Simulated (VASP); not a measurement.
# ZnO (P6_3mc) in VASP: further runs, part 2 of 2

VASP 6.6.1. The steps go on from the part before.

## Step 3: Single point, PBE

Contents of INCAR:

```
SYSTEM = ZnO
PREC = Accurate ; ENCUT = 1340
EDIFF = 1E-6 ; ISMEAR = 0
SIGMA = 0.05 ; LREAL = .False.
LASPH = .True. ; NELM = 120
ALGO = Normal ; ISIF = 2
LWAVE = .False. ; LCHARG = .True.
GGA = PE ; LELF = .True.
LVHAR = .True. ; NBANDS = 26
GGA_COMPAT = .False.
```

Contents of KPOINTS:

```
regular mesh
0
Gamma
  12 12 6
  0 0 0
```

Contents of POSCAR:

```
ZnO
1.0
    3.2939165671      0.0000000000      0.0000000000
   -1.6469582835      2.8526154251      0.0000000000
    0.0000000000      0.0000000000      5.0640900391
Zn O
2 2
Direct
    0.3333333333      0.6666666667      0.0000000000
    0.6666666667      0.3333333333      0.5000000000
    0.3333333333      0.6666666667      0.3821000000
    0.6666666667      0.3333333333      0.8821000000
```

Potentials or basis: VASP PAW PBE potentials, release 64 (Zn, O_h).

On the command line:

```sh
$ cat potpaw_PBE.64/Zn/POTCAR potpaw_PBE.64/O_h/POTCAR > POTCAR
$ mpirun -np 1 vasp_std > vasp.out
```

OUTCAR:

```text
SYSTEM = ZnO
   PREC = Accurate
   ENCUT = 1340
   EDIFF = 1E-6
   ISMEAR = 0
   LREAL = .False.
   LASPH = .True.
   NELM = 120
   ISIF = 2
   GGA = PE

 ion  position               nearest neighbor table
   1  0.333  0.667  0.000-   3 1.93   4 1.99   4 1.99   4 1.99
   2  0.667  0.333  0.500-   4 1.93   3 1.99   3 1.99   3 1.99
   3  0.333  0.667  0.382-   1 1.93   2 1.99   2 1.99   2 1.99
   4  0.667  0.333  0.882-   2 1.93   1 1.99   1 1.99   1 1.99

  LATTYP: Found a hexagonal cell.
 ALAT       =     3.2939165671
 C/A-ratio  =     1.5374068942

  Lattice vectors:

 A1 = (   3.2939165671,   0.0000000000,   0.0000000000)
 A2 = (  -1.6469582835,   2.8526154251,   0.0000000000)
 A3 = (   0.0000000000,   0.0000000000,   5.0640900391)

Analysis of symmetry for initial positions (statically):
=====================================================================
 Subroutine PRICEL returns:
 Original cell was already a primitive cell.

 Routine SETGRP: Setting up the symmetry group for a
 hexagonal supercell.

 Subroutine GETGRP returns: Found 12 space group operations
 (whereof  6 operations were pure point group operations)
 out of a pool of 24 trial point group operations.

The static configuration has the point symmetry C_3v.
 The point group associated with its full space group is C_6v.

Analysis of symmetry for dynamics (positions and initial velocities):
=====================================================================
 Subroutine PRICEL returns:
 Original cell was already a primitive cell.

 Routine SETGRP: Setting up the symmetry group for a
 hexagonal supercell.

 Subroutine GETGRP returns: Found 12 space group operations
 (whereof  6 operations were pure point group operations)
 out of a pool of 24 trial point group operations.

The dynamic configuration has the point symmetry C_3v.
 The point group associated with its full space group is C_6v.

 Subroutine INISYM returns: Found 12 space group operations
 (whereof  6 operations are pure point group operations),
 and found     1 'primitive' translations

----------------------------------------------------------------------------------------

                                     Primitive cell

  volume of cell :      47.5836

  direct lattice vectors                    reciprocal lattice vectors
     3.293916567  0.000000000  0.000000000     0.303589960  0.175277745  0.000000000
    -1.646958284  2.852615425  0.000000000     0.000000000  0.350555491  0.000000000
     0.000000000  0.000000000  5.064090039     0.000000000  0.000000000  0.197468843

  length of vectors
     3.293916567  3.293916567  5.064090039     0.350555491  0.350555491  0.197468843

  position of ions in fractional coordinates (direct lattice)
     0.333333333  0.666666667  0.000000000
     0.666666667  0.333333333  0.500000000
     0.333333333  0.666666667  0.382100000
     0.666666667  0.333333333  0.882100000

  ion indices of the primitive-cell ions
   primitive index   ion index
                 1           1
                 2           2
                 3           3
                 4           4

----------------------------------------------------------------------------------------

 KPOINTS: regular mesh

Automatic generation of k-mesh.
 Grid dimensions read from file:
 generate k-points for:   12   12    6

 Generating k-lattice:

  Cartesian coordinates                     Fractional coordinates (reciprocal lattice)
     0.025299163  0.014606479  0.000000000     0.083333333  0.000000000  0.000000000
     0.000000000  0.029212958  0.000000000     0.000000000  0.083333333  0.000000000
     0.000000000  0.000000000  0.032911474     0.000000000  0.000000000  0.166666667

  Length of vectors
     0.029212958  0.029212958  0.032911474

  Shift w.r.t. Gamma in fractional coordinates (k-lattice)
     0.000000000  0.000000000  0.000000000

 Subroutine IBZKPT returns following result:
 ===========================================

 Found     76 irreducible k-points:

 Following reciprocal coordinates:
            Coordinates               Weight
  0.000000  0.000000  0.000000      1.000000
  0.083333 -0.000000  0.000000      6.000000
  0.166667 -0.000000  0.000000      6.000000
  0.250000  0.000000  0.000000      6.000000
  0.333333 -0.000000  0.000000      6.000000
  0.416667 -0.000000  0.000000      6.000000
[... 16 lines left out ...]
  0.250000  0.000000  0.166667     12.000000
  0.333333 -0.000000  0.166667     12.000000
 [... further k-points ...]
   k-points           NKPTS =     76   k-points in BZ     NKDIM =     76   number of bands    NBANDS=     26
   number of dos      NEDOS =    301   number of ions     NIONS =      4
   total plane-waves  NPLWV =  96000
   dimension x,y,z NGX =    40 NGY =   40 NGZ =   60
   dimension x,y,z NGXF=    80 NGYF=   80 NGZF=  120
   ions per type =               2   2
   NGX,Y,Z   is equivalent  to a cutoff of  20.19, 20.19, 19.70 a.u.
   NGXF,Y,Z  is equivalent  to a cutoff of  40.38, 40.38, 39.39 a.u.
 SYSTEM =  ZnO
   PREC   = accura    normal or accurate (medium, high low for compatibility)
   ISTART =      0    job   : 0-new  1-cont  2-samecut
   ICHARG =      2    charge: 1-file 2-atom 10-const
   ISPIN  =      1    spin polarized calculation?
   LNONCOLLINEAR =      F non collinear calculations
   LSORBIT =      F    spin-orbit coupling
   LASPH  =      T    aspherical Exc in radial PAW
   ENCUT  = 1340.0 eV  98.49 Ry    9.92 a.u.   9.83  9.83 15.12*2*pi/ulx,y,z
   NELM   =    120;   NELMIN=  2; NELMDL= -5     # of ELM steps
   EDIFF  = 0.1E-05   stopping-criterion for ELM
   LREAL  =      F    real-space projection
   EDIFFG = 0.1E-04   stopping-criterion for IOM
   NSW    =      0    number of steps for IOM
   IBRION =     -1    ionic relax: 0-MD 1-quasi-New 2-CG
   NFREE  =      0    steps in history (QN), initial steepest desc. (CG)
   ISIF   =      2    stress and relaxation
   ISYM   =      2    0-nonsym 1-usesym 2-fastsym
   POTIM  = 0.5000    time-step for ionic-motion
   TEBEG  =    0.0;   TEEND  =   0.0 temperature during run
   PSTRESS=    0.0 pullay stress
   NELECT =      36.0000    total number of electrons
   NUPDOWN=      -1.0000    fix difference up-down
   EMIN   =  10.00;   EMAX   =-10.00  energy-range for DOS
   EFERMI =   0.00;   METHOD = LEGACY
   ISMEAR =     0;   SIGMA  =   0.05  broadening in eV -4-tet -1-fermi 0-gaus
   EFERMI_NEDOS =   21; number of points for ismear=-14 and -15
   IALGO  =     38    algorithm
   IMIX   =      4    mixing-type and parameters
     AMIX     =   0.40;   BMIX     =  1.00
     AMIX_MAG =   1.60;   BMIX_MAG =  1.00
  volume/ion in A,a.u.               =      11.90        80.28
  Fermi-wavevector in a.u.,A,eV,Ry     =   1.491729  2.818959 30.276436  2.225255
  Thomas-Fermi vector in A             =   2.604347
   LORBIT       =      0    0 simple, 1 ext, 2 COOP (PROOUT), +10 PAW based schemes
   GGA     = PE    functional components
   LHFCALC =     F    Hartree Fock is set to
   AEXX    =    0.0000 exact exchange contribution
   IVDW    =     0    specifies the selected vdW correction
   LEPSILON=     F    determine dielectric tensor
   LRPA    =     F    only Hartree local field effects (RPA)
 non-spin polarized calculation
 Gauss-broadening in eV      SIGMA  =   0.05
  energy-cutoff  :     1340.00
  volume of cell :       47.58
 maximum number of plane-waves:      5328
 NGX is ok and might be reduce to    40

 number of electron      36.0000002 magnetization

 Free energy of the ion-electron system (eV)
  ---------------------------------------------------
  ext. energy  EPLUGINS =         0.00000000
  ---------------------------------------------------
  free energy    TOTEN  =       -17.79595407 eV

  energy without entropy =      -17.79595407  energy(sigma->0) =      -17.79595407

 E-fermi :   1.7167     XC(G=0): -10.9135

 val. band max:        1.4882629005   @ k =   0.0000   0.0000   0.0000
 cond. band min:       2.3250889219   @ k =   0.0000   0.0000   0.0000
 fundamental gap:      0.8368260214
 Fermi energy:         1.7167004219

 k-point     1 :       0.0000    0.0000    0.0000
  band No.  band energies     occupation
      1     -16.5657      2.00000
      2     -15.7710      2.00000
      3      -4.1531      2.00000
      4      -4.1531      2.00000
      5      -4.0882      2.00000
      6      -3.9964      2.00000
[... 685 lines left out ...]
     25      14.7881      0.00000
     26      15.3147      0.00000

 [... further k-points ...]

------------------------ aborting loop because EDIFF is reached ----------------------------------------

  FORCE on cell =-STRESS in cart. coord.  units (eV):
  Direction    XX          YY          ZZ          XY          YZ          ZX
  --------------------------------------------------------------------------------------
  -------------------------------------------------------------------------------------
  Total        0.8146698      0.8146698      3.8192913      0.0000000      0.0000000      0.0000000
  in kB       27.4305773     27.4305773    128.5985678      0.0000000      0.0000000      0.0000000
  external PRESSURE =      61.1532408 kB  Pullay stress =       0.0000000 kB

 VOLUME and BASIS-vectors are now :
 -----------------------------------------------------------------------------
  energy-cutoff  :     1340.00
  volume of cell :       47.58
      direct lattice vectors                 reciprocal lattice vectors
     3.293916567  0.000000000  0.000000000     0.303589960  0.175277745  0.000000000
    -1.646958284  2.852615425  0.000000000     0.000000000  0.350555491  0.000000000
     0.000000000  0.000000000  5.064090039     0.000000000  0.000000000  0.197468843

 POSITION                                       TOTAL-FORCE (eV/Angst)
 -----------------------------------------------------------------------------------
     -0.00000      1.90174      0.00000         0.000000     -0.000000     -0.409337
      1.64696      0.95087      2.53205        -0.000000      0.000000     -0.409337
     -0.00000      1.90174      1.93499        -0.000000      0.000000      0.409337
      1.64696      0.95087      4.46703         0.000000     -0.000000      0.409337
 -----------------------------------------------------------------------------------
    total drift:                               -0.000000      0.000000     -0.000701

  FREE ENERGIE OF THE ION-ELECTRON SYSTEM (eV)
  ---------------------------------------------------
  free  energy   TOTEN  =       -17.7959540684 eV

  energy  without entropy=      -17.7959540684  energy(sigma->0) =      -17.79595407
```

OSZICAR:

```text
N       E                     dE             d eps       ncg     rms          rms(c)
DAV:   1     0.444515495375E+03    0.44452E+03   -0.31386E+04  3952   0.380E+03
DAV:   2     0.580668925240E+02   -0.38645E+03   -0.36280E+03  4072   0.670E+02
DAV:   3    -0.166791029390E+02   -0.74746E+02   -0.71789E+02  4574   0.216E+02
DAV:   4    -0.209779798736E+02   -0.42989E+01   -0.42561E+01  4450   0.571E+01
DAV:   5    -0.210228377148E+02   -0.44858E-01   -0.44817E-01  4414   0.586E+00    0.149E+01
DAV:   6    -0.175900053621E+02    0.34328E+01   -0.58878E+00  6446   0.609E+01    0.891E+00
DAV:   7    -0.178457633590E+02   -0.25576E+00   -0.33135E+00  4574   0.172E+01    0.552E+00
DAV:   8    -0.178447554118E+02    0.10079E-02   -0.55742E-01  5432   0.747E+00    0.191E+00
DAV:   9    -0.177939884111E+02    0.50767E-01   -0.10375E-01  5610   0.609E+00    0.462E-01
DAV:  10    -0.177957188029E+02   -0.17304E-02   -0.45377E-02  4016   0.176E+00    0.117E-01
DAV:  11    -0.177959718295E+02   -0.25303E-03   -0.16989E-03  4644   0.882E-01    0.479E-02
DAV:  12    -0.177959428340E+02    0.28995E-04   -0.37953E-04  4830   0.593E-01    0.977E-03
DAV:  13    -0.177959590279E+02   -0.16194E-04   -0.57242E-05  4130   0.687E-02    0.223E-02
DAV:  14    -0.177959543355E+02    0.46924E-05   -0.98515E-06  4712   0.343E-02    0.528E-03
DAV:  15    -0.177959540684E+02    0.26709E-06   -0.24993E-06  3912   0.187E-02
   1 F= -.17795954E+02 E0= -.17795954E+02  d E =-.646735E-13
```

stdout:

```text
POSCAR found type information on POSCAR ZnO
 POSCAR found :  2 types and       4 ions
 scaLAPACK will be used
 LDA part: xc-table for (Slater+PW92), standard interpolation
 POSCAR, INCAR and KPOINTS ok, starting setup
 FFT: planning ... GRIDC
 FFT: planning ... GRID_SOFT
 FFT: planning ... GRID
 WAVECAR not read
 entering main loop
```

It took 9.8 min on 1 thread of AMD EPYC 7R43 (Zen 3), shared host; peak memory 0.49 GiB.

What came out:

```yaml
Free_energy: -17.7960 eV
Pressure: 6.1 GPa
Largest_force: 0.409 eV/Å
Band_gap_on_the_k_mesh: 0.84 eV
```

Forces on the atoms (eV/Å):
```
Zn   0.000  0.000 -0.409
Zn   0.000  0.000 -0.409
O    0.000  0.000  0.409
O    0.000  0.000  0.409
```

Caveat: the stress differs along the axes, from 3 to 13 GPa.
